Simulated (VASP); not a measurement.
# InP (F-43m) in VASP: notebook, part 2 of 2

VASP 6.6.1.

### Step 3. Elastic constants, r2SCAN

This run uses another cell than the first one, of 24.46 Å³/atom.

INCAR

```
SYSTEM = InP
  ALGO = Normal
  EDIFF = 1E-8
  ENCUT = 550
  GGA_COMPAT = .False.
  IBRION = 6
  ISIF = 3
  ISMEAR = 0
  LASPH = .True.
  LCHARG = .False.
  LMIXTAU = .True.
  LREAL = .False.
  LWAVE = .False.
  METAGGA = R2SCAN
  NBANDS = 16
  NELM = 120
  NFREE = 2
  NSW = 1
  POTIM = 0.015
  PREC = Accurate
  SIGMA = 0.01
```

KPOINTS

```
k-points
0
Gamma
  8 8 8
  0 0 0
```

POSCAR

```
InP
1.0
    0.0000000000      2.9027512731      2.9027512731
    2.9027512731      0.0000000000      2.9027512731
    2.9027512731      2.9027512731      0.0000000000
In P
1 1
Direct
    0.0000000000      0.0000000000      0.0000000000
    0.7500000000      0.7500000000      0.7500000000
```

Potentials or basis: VASP PAW PBE potentials, release 64 (In_d, P).

Launch:

```sh
cat potpaw_PBE.64/In_d/POTCAR potpaw_PBE.64/P/POTCAR > POTCAR
mpirun -np 1 vasp_std > vasp.out
```

OUTCAR:

```text
SYSTEM = InP
   EDIFF = 1E-8
   ENCUT = 550
   IBRION = 6
   ISIF = 3
   ISMEAR = 0
   LASPH = .True.
   LREAL = .False.
   METAGGA = R2SCAN
   NELM = 120
   NFREE = 2
   NSW = 1
   POTIM = 0.015
   PREC = Accurate

 ion  position               nearest neighbor table
   1  0.000  0.000  0.000-   2 2.51   2 2.51   2 2.51   2 2.51
   2  0.750  0.750  0.750-   1 2.51   1 2.51   1 2.51   1 2.51

  LATTYP: Found a face centered cubic cell.
 ALAT       =     5.8055025462

  Lattice vectors:

 A1 = (   0.0000000000,   2.9027512731,   2.9027512731)
 A2 = (   2.9027512731,   0.0000000000,   2.9027512731)
 A3 = (   2.9027512731,   2.9027512731,   0.0000000000)

Analysis of symmetry for initial positions (statically):
=====================================================================
 Subroutine PRICEL returns:
 Original cell was already a primitive cell.

 Routine SETGRP: Setting up the symmetry group for a
 face centered cubic supercell.

 Subroutine GETGRP returns: Found 24 space group operations
 (whereof 24 operations were pure point group operations)
 out of a pool of 48 trial point group operations.

The static configuration has the point symmetry T_d .

Analysis of symmetry for dynamics (positions and initial velocities):
=====================================================================
 Subroutine PRICEL returns:
[... 823 lines left out ...]
  band No.  band energies     occupation
      1      -9.3869      2.00000
      2      -9.3833      2.00000
      3      -9.3788      2.00000
      4      -9.1871      2.00000
      5      -9.1871      2.00000
      6      -6.8744      2.00000
[... 476 lines left out ...]
  FREE ENERGIE OF THE ION-ELECTRON SYSTEM (eV)
  ---------------------------------------------------
  free  energy   TOTEN  =       -32.2667422774 eV

  energy  without entropy=      -32.2667422774  energy(sigma->0) =      -32.26674228

 INTERNAL STRAIN TENSORS FROM STRAINED CELLS
 ============================================

 INTERNAL STRAIN TENSOR FOR ION    1 for displacements in x,y,z  (eV/Angst):
          X           Y           Z          XY          YZ          ZX
  --------------------------------------------------------------------------------
  x    -0.00000     0.00000    -0.00000     0.00000    -9.75778     0.00000
  y     0.00000     0.00000    -0.00000     0.00000     0.00000    -9.75861
  z     0.00000     0.00000    -0.00000    -9.75267    -0.00000     0.00000

 INTERNAL STRAIN TENSORS FROM DISPLACED ATOMS
 ============================================

 INTERNAL STRAIN TENSOR FOR ION    1 for displacements in x,y,z  (eV/Angst):
          X           Y           Z          XY          YZ          ZX
  --------------------------------------------------------------------------------
  x     0.00000     0.00000     0.00000     0.00000    -9.75612     0.00000
  y     0.00000     0.00000     0.00000     0.00000     0.00000    -9.75612
  z     0.00000     0.00000     0.00000    -9.75612     0.00000     0.00000

 INTERNAL STRAIN TENSOR FOR ION    2 for displacements in x,y,z  (eV/Angst):
          X           Y           Z          XY          YZ          ZX
  --------------------------------------------------------------------------------
  x    -0.00000     0.00000     0.00000     0.00000     9.74934     0.00000
  y     0.00000     0.00000     0.00000     0.00000     0.00000     9.74934
  z     0.00000     0.00000    -0.00000     9.74934     0.00000     0.00000

 Eigenvectors and eigenvalues of the dynamical matrix
 ----------------------------------------------------

   1 f  =    9.455550 THz    59.410970 2PiTHz  315.403185 cm-1    39.104993 meV
             X         Y         Z           dx          dy          dz
      0.000000  0.000000  0.000000    -0.433801   -0.155594   -0.000000
      4.354127  4.354127  4.354127     0.835364    0.299625    0.000000
[... 21 lines left out ...]
   6 f/i=    0.000672 THz     0.004223 2PiTHz    0.022420 cm-1     0.002780 meV
             X         Y         Z           dx          dy          dz
      0.000000  0.000000  0.000000     0.000000    0.000000    0.887473
      4.354127  4.354127  4.354127     0.000000    0.000000    0.460860

--------------------------------------------------------------------------------------------------------

 ELASTIC MODULI CONTR FROM IONIC RELAXATION (kBar)
 Direction    XX          YY          ZZ          XY          YZ          ZX
 --------------------------------------------------------------------------------
 XX          -0.0000      0.0000      0.0000     -0.0000      0.0000     -0.0000
 YY           0.0000     -0.0000     -0.0000     -0.0000     -0.0000     -0.0000
 ZZ           0.0000     -0.0000     -0.0000      0.0000     -0.0000     -0.0000
 XY          -0.0000     -0.0000      0.0000   -349.1402      0.0000     -0.0000
 YZ           0.0000     -0.0000     -0.0000      0.0000   -349.1402     -0.0000
 ZX          -0.0000     -0.0000     -0.0000     -0.0000     -0.0000   -349.1402
 --------------------------------------------------------------------------------

 TOTAL ELASTIC MODULI (kBar)
 Direction    XX          YY          ZZ          XY          YZ          ZX
 --------------------------------------------------------------------------------
 XX        1105.1478    672.6990    672.6990     -0.0000      0.0000     -0.0000
 YY         672.6990   1105.1478    672.6990     -0.0000     -0.0000     -0.0000
 ZZ         672.6990    672.6990   1105.1478      0.0000     -0.0000     -0.0000
 XY          -0.0000     -0.0000      0.0000    474.9909      0.0000     -0.0000
 YZ           0.0000     -0.0000     -0.0000      0.0000    474.9909     -0.0000
 ZX          -0.0000     -0.0000     -0.0000     -0.0000     -0.0000    474.9909
 --------------------------------------------------------------------------------
```

stdout:

```text
POSCAR found type information on POSCAR InP
 POSCAR found :  2 types and       2 ions
 scaLAPACK will be used
 -----------------------------------------------------------------------------
|                                                                             |
|                                                                             |
|     You enforced a specific xc type in the INCAR file but a different       |
|     I HOPE YOU KNOW WHAT YOU ARE DOING!                                     |
[... 32 lines left out ...]
 Finite differences progress:
 bond charge predicted
 Finite differences progress:
 bond charge predicted
 Finite differences progress:
 bond charge predicted
 Finite differences progress:
 bond charge predicted
 Finite differences progress:
 bond charge predicted
 Finite differences progress:
 bond charge predicted
 Finite differences progress:
```

It took 1.9 h on 1 thread of Oxide Virtual Turin-like, shared host; peak memory 0.33 GiB.

What came out:

| Quantity | Value |
| --- | --- |
| Elastic constants C11, C12, C44 | 114, 71, 47 GPa |
| Voigt bulk modulus | 86 GPa |
| Highest phonon frequency at Γ, LO-TO splitting left out | 315 cm⁻¹ |

Phonon frequencies in cm⁻¹ (negative: imaginary):
```tsv
q point	frequencies
(0.000, 0.000, 0.000)	0 0 0 315 315 315
```

Elastic tensor in Voigt notation (GPa, in the Cartesian axes of the cell as first typed):
```
114  71  71   0   0   0
 71 114  71   0   0   0
 71  71 114   0   0   0
  0   0   0  47   0   0
  0   0   0   0  47   0
  0   0   0   0   0  47
```

Clamped-ion elastic tensor (GPa):
```
114  71  71   0   0   0
 71 114  71   0   0   0
 71  71 114   0   0   0
  0   0   0  82   0   0
  0   0   0   0  82   0
  0   0   0   0   0  82
```

Note on the elastic constants: the cell is under a pressure of 3.9 GPa, the mean of the first three numbers on OUTCAR's first "in kB" line. VASP's IBRION = 6 tables leave the pressure out of the nine constants of the upper-left block (C11, C12, …, C33). This is a convention, and it matters only for a stressed cell: the moduli and the test of stability need the slopes of stress against strain, which include it. So 3.9 GPa was added to those nine, and the others, such as C44, are unchanged. That makes C11 114 GPa in place of 111, and the Voigt bulk modulus 86 GPa in place of 82. The table in the OUTCAR excerpt is as VASP printed it.

Caveat: the cell is under stress, which shifts elastic constants; the PAW data sets were made with another functional, which shifts forces and pressure a little; spin-orbit coupling is left out, which moves the levels of the heavy elements.
